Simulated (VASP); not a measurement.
The system is KBr.

```
K Br
1.0
     4.33610    0.00000    0.00000
    -2.16805    3.75517    0.00000
     0.00000    0.00000    4.45046
K Br
1 1
Direct
  0.00000 0.00000 0.00000
  0.66667 0.33333 0.50000
```

The cell was generated, and may not be a known phase.

```yaml
Program: VASP 6.6.1
Task: relaxation of cell and atoms
Functional: PBE
Potentials_or_basis: VASP PAW PBE potentials, release 64 (K_sv, Br)
Cutoff: 500 eV
k_mesh: 4 × 4 × 3
Occupations: gaussian, width 0.15 eV
Spin: no spin polarisation
```

At the start: pressure 0.3 GPa; volume 36.23 Å³/atom.

Problem. Where does the relaxation end?

Solution. Over 3 steps the energy falls by 24.3 meV/atom and the volume is 37.58 Å³/atom (+3.7 %); space group P-6m2 (No. 187, to 0.1 Å) before and after.

The path:
| step | energy change (eV) | largest force (eV/Å) | pressure (GPa) | volume (Å³) |
| --- | --- | --- | --- | --- |
| 1 | 0.0000 | 0.0000 | 0.35 | 72.47 |
| 2 | -0.0233 | 0.0000 | 0.28 | 73.27 |
| 3 | -0.0486 | 0.0000 | 0.15 | 75.15 |

Final structure:
```yaml
crystal:
  lattice:
    - [4.55024, 0.00000, 0.00000]
    - [-2.27512, 3.94062, 0.00000]
    - [0.00000, 0.00000, 4.19113]
  atoms:
    - { symbol: K, position: [0.00000, 0.00000, 0.00000] }
    - { symbol: Br, position: [0.66667, 0.33333, 0.50000] }
```

Caveat: the k points lie up to 0.50 Å⁻¹ apart in the final cell.

Time and hardware: the PBE cell relaxation behind this (2 atoms in its input) took 22 s of wall time on one MPI rank of Intel Xeon 6975P-C (Granite Rapids). Command: `mpirun -np 1 vasp_std > vasp.out`. The host was shared with other jobs.
